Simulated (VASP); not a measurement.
# TeW (F-43m) in VASP: notebook

The runs below take TeW through relaxation of cell and atoms, with PBE.

Everything below comes from runs of VASP 6.6.1. Logs are shortened: lines on timing, memory, paths and dates and some standing lists are left out, and cuts for length are marked.

## 1. The cell of the first run

It takes space group F-43m (No. 216, cubic). The conventional cell has a = 6.178 Å, b = 6.178 Å, c = 6.178 Å, α = 90.00°, β = 90.00°, γ = 90.00°. Within 3.5 Å of Te (site symmetry -43m) lie 4 W at 2.68 Å. Within 3.5 Å of W (site symmetry -43m) lie 4 Te at 2.68 Å.

The cell was generated, and may not be a known phase.

## 2. Relaxation of cell and atoms, PBE

Contents of INCAR:

```
SYSTEM = TeW
PREC = Accurate ; ENCUT = 500
EDIFF = 1E-7 ; ISMEAR = 0
SIGMA = 0.2 ; LREAL = .FALSE.
LASPH = .TRUE. ; NELM = 120
ALGO = Normal ; ISIF = 3
LWAVE = .FALSE. ; LCHARG = .FALSE.
GGA = PE ; IBRION = 2
NSW = 36 ; EDIFFG = -0.08
GGA_COMPAT = .FALSE. ; NELMIN = 4
```

Contents of KPOINTS:

```
Automatic mesh
0
G
  6 6 6
  0 0 0
```

Contents of POSCAR:

```
TeW
1.0
    0.0000000000      3.0889045800      3.0889045800
    3.0889045800      0.0000000000      3.0889045800
    3.0889045800      3.0889045800      0.0000000000
Te W
1 1
Direct
    0.2500000000      0.2500000000      0.2500000000
    0.0000000000      0.0000000000      0.0000000000
```

Potentials or basis: VASP PAW PBE potentials, release 64 (Te, W_sv).

The run is started by

```
$ cat potpaw_PBE.64/Te/POTCAR potpaw_PBE.64/W_sv/POTCAR > POTCAR
$ mpirun -np 1 vasp_std > vasp.out
```

OUTCAR:

```text
SYSTEM = TeW
   PREC = Accurate
   ENCUT = 500
   EDIFF = 1E-7
   ISMEAR = 0
   LREAL = .FALSE.
   LASPH = .TRUE.
   NELM = 120
   ISIF = 3
   GGA = PE
   IBRION = 2
   NSW = 36
   EDIFFG = -0.08
   NELMIN = 4

 ion  position               nearest neighbor table
   1  0.250  0.250  0.250-   2 2.68   2 2.68   2 2.68   2 2.68
   2  0.000  0.000  0.000-   1 2.68   1 2.68   1 2.68   1 2.68

  LATTYP: Found a face centered cubic cell.
 ALAT       =     6.1778091600

  Lattice vectors:

 A1 = (   0.0000000000,   3.0889045800,   3.0889045800)
 A2 = (   3.0889045800,   0.0000000000,   3.0889045800)
 A3 = (   3.0889045800,   3.0889045800,   0.0000000000)

Analysis of symmetry for initial positions (statically):
=====================================================================
 Subroutine PRICEL returns:
 Original cell was already a primitive cell.

 Routine SETGRP: Setting up the symmetry group for a
 face centered cubic supercell.

 Subroutine GETGRP returns: Found 24 space group operations
 (whereof 24 operations were pure point group operations)
 out of a pool of 48 trial point group operations.

The static configuration has the point symmetry T_d .

Analysis of symmetry for dynamics (positions and initial velocities):
=====================================================================
 Subroutine PRICEL returns:
 Original cell was already a primitive cell.

 Routine SETGRP: Setting up the symmetry group for a
 face centered cubic supercell.

 Subroutine GETGRP returns: Found 24 space group operations
 (whereof 24 operations were pure point group operations)
 out of a pool of 48 trial point group operations.

The dynamic configuration has the point symmetry T_d .

 Subroutine INISYM returns: Found 24 space group operations
 (whereof 24 operations are pure point group operations),
 and found     1 'primitive' translations

----------------------------------------------------------------------------------------

                                     Primitive cell

  volume of cell :      58.9445

  direct lattice vectors                    reciprocal lattice vectors
     0.000000000  3.088904580  3.088904580    -0.161869681  0.161869681  0.161869681
     3.088904580  0.000000000  3.088904580     0.161869681 -0.161869681  0.161869681
     3.088904580  3.088904580  0.000000000     0.161869681  0.161869681 -0.161869681

  length of vectors
     4.368370750  4.368370750  4.368370750     0.280366512  0.280366512  0.280366512

  position of ions in fractional coordinates (direct lattice)
     0.250000000  0.250000000  0.250000000
     0.000000000  0.000000000  0.000000000

  ion indices of the primitive-cell ions
   primitive index   ion index
                 1           1
                 2           2

----------------------------------------------------------------------------------------

 KPOINTS: Automatic mesh

Automatic generation of k-mesh.
 Grid dimensions read from file:
 generate k-points for:    6    6    6

 Generating k-lattice:

  Cartesian coordinates                     Fractional coordinates (reciprocal lattice)
    -0.026978280  0.026978280  0.026978280     0.166666667  0.000000000  0.000000000
     0.026978280 -0.026978280  0.026978280     0.000000000  0.166666667  0.000000000
     0.026978280  0.026978280 -0.026978280     0.000000000  0.000000000  0.166666667

  Length of vectors
     0.046727752  0.046727752  0.046727752

  Shift w.r.t. Gamma in fractional coordinates (k-lattice)
     0.000000000  0.000000000  0.000000000

 Subroutine IBZKPT returns following result:
 ===========================================

 Found     16 irreducible k-points:

 Following reciprocal coordinates:
            Coordinates               Weight
  0.000000  0.000000  0.000000      1.000000
  0.166667  0.000000  0.000000      8.000000
  0.333333  0.000000  0.000000      8.000000
  0.500000  0.000000  0.000000      4.000000
  0.166667  0.166667  0.000000      6.000000
  0.333333  0.166667  0.000000     24.000000
[... 8 lines left out ...]
 -0.333333  0.333333  0.166667     24.000000
 -0.333333  0.500000  0.166667     12.000000
   k-points           NKPTS =     16   k-points in BZ     NKDIM =     16   number of bands    NBANDS=     14
   number of dos      NEDOS =    301   number of ions     NIONS =      2
   total plane-waves  NPLWV =  32768
   dimension x,y,z NGX =    32 NGY =   32 NGZ =   32
   dimension x,y,z NGXF=    64 NGYF=   64 NGZF=   64
   ions per type =               1   1
   NGX,Y,Z   is equivalent  to a cutoff of  12.18, 12.18, 12.18 a.u.
   NGXF,Y,Z  is equivalent  to a cutoff of  24.36, 24.36, 24.36 a.u.
 SYSTEM =  TeW
   PREC   = accura    normal or accurate (medium, high low for compatibility)
   ISTART =      0    job   : 0-new  1-cont  2-samecut
   ICHARG =      2    charge: 1-file 2-atom 10-const
   ISPIN  =      1    spin polarized calculation?
   LNONCOLLINEAR =      F non collinear calculations
   LSORBIT =      F    spin-orbit coupling
   LASPH  =      T    aspherical Exc in radial PAW
   ENCUT  =  500.0 eV  36.75 Ry    6.06 a.u.   7.96  7.96  7.96*2*pi/ulx,y,z
   NELM   =    120;   NELMIN=  4; NELMDL= -5     # of ELM steps
   EDIFF  = 0.1E-06   stopping-criterion for ELM
   LREAL  =      F    real-space projection
   EDIFFG = -.8E-01   stopping-criterion for IOM
   NSW    =     36    number of steps for IOM
   IBRION =      2    ionic relax: 0-MD 1-quasi-New 2-CG
   NFREE  =      1    steps in history (QN), initial steepest desc. (CG)
   ISIF   =      3    stress and relaxation
   ISYM   =      2    0-nonsym 1-usesym 2-fastsym
   POTIM  = 0.5000    time-step for ionic-motion
   TEBEG  =    0.0;   TEEND  =   0.0 temperature during run
   PSTRESS=    0.0 pullay stress
   NELECT =      20.0000    total number of electrons
   NUPDOWN=      -1.0000    fix difference up-down
   EMIN   =  10.00;   EMAX   =-10.00  energy-range for DOS
   EFERMI =   0.00;   METHOD = LEGACY
   ISMEAR =     0;   SIGMA  =   0.20  broadening in eV -4-tet -1-fermi 0-gaus
   EFERMI_NEDOS =   21; number of points for ismear=-14 and -15
   IALGO  =     38    algorithm
   IMIX   =      4    mixing-type and parameters
     AMIX     =   0.40;   BMIX     =  1.00
     AMIX_MAG =   1.60;   BMIX_MAG =  1.00
  volume/ion in A,a.u.               =      29.47       198.89
  Fermi-wavevector in a.u.,A,eV,Ry     =   1.141836  2.157757 17.739128  1.303789
  Thomas-Fermi vector in A             =   2.278535
   LORBIT       =      0    0 simple, 1 ext, 2 COOP (PROOUT), +10 PAW based schemes
   GGA     = PE    functional components
   LHFCALC =     F    Hartree Fock is set to
   AEXX    =    0.0000 exact exchange contribution
   IVDW    =     0    specifies the selected vdW correction
   LEPSILON=     F    determine dielectric tensor
   LRPA    =     F    only Hartree local field effects (RPA)
 conjugate gradient relaxation of ions
 non-spin polarized calculation
 Gauss-broadening in eV      SIGMA  =   0.20
  energy-cutoff  :      500.00
  volume of cell :       58.94
 maximum number of plane-waves:      1524
   NGX = 15   NGY = 15   NGZ = 15

--------------------------------------- Ionic step        1  -------------------------------------------

 number of electron      20.0000002 magnetization

 Free energy of the ion-electron system (eV)
  ---------------------------------------------------
  ext. energy  EPLUGINS =         0.00000000
  ---------------------------------------------------
  free energy    TOTEN  =       -13.12814895 eV

  energy without entropy =      -13.03425866  energy(sigma->0) =      -13.08120380

------------------------ aborting loop because EDIFF is reached ----------------------------------------

  FORCE on cell =-STRESS in cart. coord.  units (eV):
  Direction    XX          YY          ZZ          XY          YZ          ZX
  --------------------------------------------------------------------------------------
  -------------------------------------------------------------------------------------
  Total       -1.1948288     -1.1948288     -1.1948288      0.0000000      0.0000000      0.0000000
  in kB      -32.4767670    -32.4767670    -32.4767670      0.0000000      0.0000000      0.0000000
  external PRESSURE =     -32.4767670 kB  Pullay stress =       0.0000000 kB
[... 21 lines left out ...]
  energy  without entropy=      -13.0342586591  energy(sigma->0) =      -13.08120380

--------------------------------------- Ionic step        2  -------------------------------------------

 number of electron      19.9999998 magnetization

 E-fermi :   6.7850     XC(G=0): -10.1289

 val. band max:        6.7716655187   @ k =   0.5000   0.1667   0.0000
 cond. band min:       6.8900293217   @ k =   0.5000   0.3333   0.0000
 fundamental gap:      0.1183638030
 Fermi energy:         6.7850378219

 k-point     1 :       0.0000    0.0000    0.0000
  band No.  band energies     occupation
      1     -66.8563      2.00000
      2     -31.1479      2.00000
      3     -31.1479      2.00000
      4     -31.1479      2.00000
      5      -6.2469      2.00000
      6       2.6744      2.00000
      7       2.6744      2.00000
      8       2.6744      2.00000
      9       6.4835      1.96701
     10       6.4835      1.96701
     11       8.5956      0.00000
     12      11.6886      0.00000
     13      11.6886      0.00000
     14      11.6886      0.00000
[... 286 lines left out ...]
  energy  without entropy=      -13.0203172006  energy(sigma->0) =      -13.06304603

--------------------------------------- Ionic step        3  -------------------------------------------

 number of electron      20.0000000 magnetization

 Free energy of the ion-electron system (eV)
  ---------------------------------------------------
  ext. energy  EPLUGINS =         0.00000000
  ---------------------------------------------------
  free energy    TOTEN  =       -13.15081833 eV

  energy without entropy =      -13.06082223  energy(sigma->0) =      -13.10582028

 E-fermi :   6.2654     XC(G=0):  -9.8941

 val. band max:        6.2528481931   @ k =   0.5000   0.1667   0.0000
 cond. band min:       6.3664219521   @ k =  -0.3333   0.3333   0.1667
 fundamental gap:      0.1135737590
 Fermi energy:         6.2653638383

 k-point     1 :       0.0000    0.0000    0.0000
  band No.  band energies     occupation
      1     -67.4789      2.00000
      2     -31.7430      2.00000
      3     -31.7430      2.00000
      4     -31.7430      2.00000
      5      -6.5578      2.00000
      6       2.2905      2.00000
      7       2.2905      2.00000
      8       2.2905      2.00000
      9       5.9876      1.95046
     10       5.9876      1.95046
     11       7.8243      0.00000
     12      10.8750      0.00000
     13      10.8750      0.00000
     14      10.8750      0.00000
[... 282 lines left out ...]
  FREE ENERGIE OF THE ION-ELECTRON SYSTEM (eV)
  ---------------------------------------------------
  free  energy   TOTEN  =       -13.1508183338 eV

  energy  without entropy=      -13.0608222261  energy(sigma->0) =      -13.10582028

 reached required accuracy - stopping structural energy minimisation
```

Wall time 32 s (1 thread of Intel Xeon 8481C, shared host); peak memory 0.19 GiB.

Results:

- Free energy: -13.1508 eV
- Relaxed volume: 28.41 Å³/atom
- Relaxed cell: a = 4.315 Å, b = 4.315 Å, c = 4.315 Å, α = 60.00°, β = 60.00°, γ = 60.00°
- Space group after relaxing (to 0.1 Å): F-43m (No. 216)
- Energy gained by relaxing: 11.3 meV/atom
- Ionic steps: 3
- Pressure after relaxing: 0.0 GPa
- Band gap on the k mesh: zero (bands 10 and 11 overlap by 0.17 eV)

The path:
```
step  energy change (eV)  largest force (eV/Å)  pressure (GPa)  volume (Å³)
   1              0.0000                0.0000           -3.25        58.94
   2              0.0224                0.0000            5.41        53.99
   3             -0.0227                0.0000           -0.04        56.82
```

Final structure:
```
Te W
1.0
     0.00000    3.05125    3.05125
     3.05125    0.00000    3.05125
     3.05125    3.05125    0.00000
Te W
1 1
Direct
  0.25000 0.25000 0.25000
  0.00000 0.00000 0.00000
```

Caveat: spin-orbit coupling is left out, which moves the levels of the heavy elements.

## 3. Relaxation of cell and atoms, PBE

This run uses another cell than the first one, of 26.60 Å³/atom.

Contents of INCAR:

```
ALGO = Normal
EDIFF = 1E-7
EDIFFG = -0.08
ENCUT = 500
GGA = PE
GGA_COMPAT = False
IBRION = 2
ISIF = 3
ISMEAR = 0
LASPH = True
LCHARG = False
LREAL = False
LWAVE = False
NELM = 120
NELMIN = 4
NSW = 36
PREC = Accurate
SIGMA = 0.2
```

Contents of KPOINTS:

```
k-points
0
Gamma
  6 6 6
```

Contents of POSCAR:

```
TeW
1.0
    0.0000000000      2.9851523600      2.9851523600
    2.9851523600      0.0000000000      2.9851523600
    2.9851523600      2.9851523600      0.0000000000
Te W
1 1
Direct
    0.0000000000      0.0000000000      0.0000000000
    0.2500000000      0.2500000000      0.2500000000
```

Potentials or basis: VASP PAW PBE potentials, release 64 (Te, W_sv).

The run is started by

```
$ cat potpaw_PBE.64/Te/POTCAR potpaw_PBE.64/W_sv/POTCAR > POTCAR
$ mpirun -np 1 vasp_std > vasp.out
```

Run time: 40 s. Hardware: 1 thread of Intel Xeon (Emerald Rapids), shared host; peak memory 0.19 GiB.

It converged, with:

```yaml
Free_energy: -13.1496 eV
Relaxed_volume: 28.45 Å³/atom
Relaxed_cell: a = 4.317 Å, b = 4.317 Å, c = 4.317 Å, α = 60.00°, β = 60.00°, γ = 60.00°
Space_group_after_relaxing_to_0.1_Å: F-43m (No. 216)
Energy_gained_by_relaxing: 38.1 meV/atom
Ionic_steps: 3
Pressure_after_relaxing: -0.2 GPa
Band_gap_on_the_k_mesh: zero (bands 10 and 11 overlap by 0.17 eV)
```

Step by step:
| step | energy change (eV) | largest force (eV/Å) | pressure (GPa) | volume (Å³) |
| --- | --- | --- | --- | --- |
| 1 | 0.0000 | 0.0000 | 7.23 | 53.20 |
| 2 | 0.0894 | 0.0000 | -7.73 | 63.00 |
| 3 | -0.0761 | 0.0000 | -0.17 | 56.89 |

Final structure:
```xyz
2
Lattice="0.0000 3.0526 3.0526 3.0526 0.0000 3.0526 3.0526 3.0526 0.0000" Properties=species:S:1:pos:R:3 pbc="T T T"
Te    0.0000    0.0000    0.0000
W     1.5263    1.5263    1.5263
```

Levels at points of the mesh, in eV from the Fermi level:
| k point | band 8 | band 9 | band 10 | band 11 | band 12 | band 13 |
| --- | --- | --- | --- | --- | --- | --- |
| (0.00, 0.00, 0.00) | -3.97 | -0.28 | -0.28 | 1.55 | 4.60 | 4.60 |
| (0.50, 0.00, 0.00) | -3.67 | -0.16 | -0.04 | -0.04 | 2.28 | 2.28 |
| (0.50, 0.50, 0.00) | -3.18 | -1.17 | -0.48 | 0.29 | 0.76 | 0.76 |

Caveat: spin-orbit coupling is left out, which moves the levels of the heavy elements.

The gap in the log of VASP goes by the Fermi energy; the results here count the filled bands.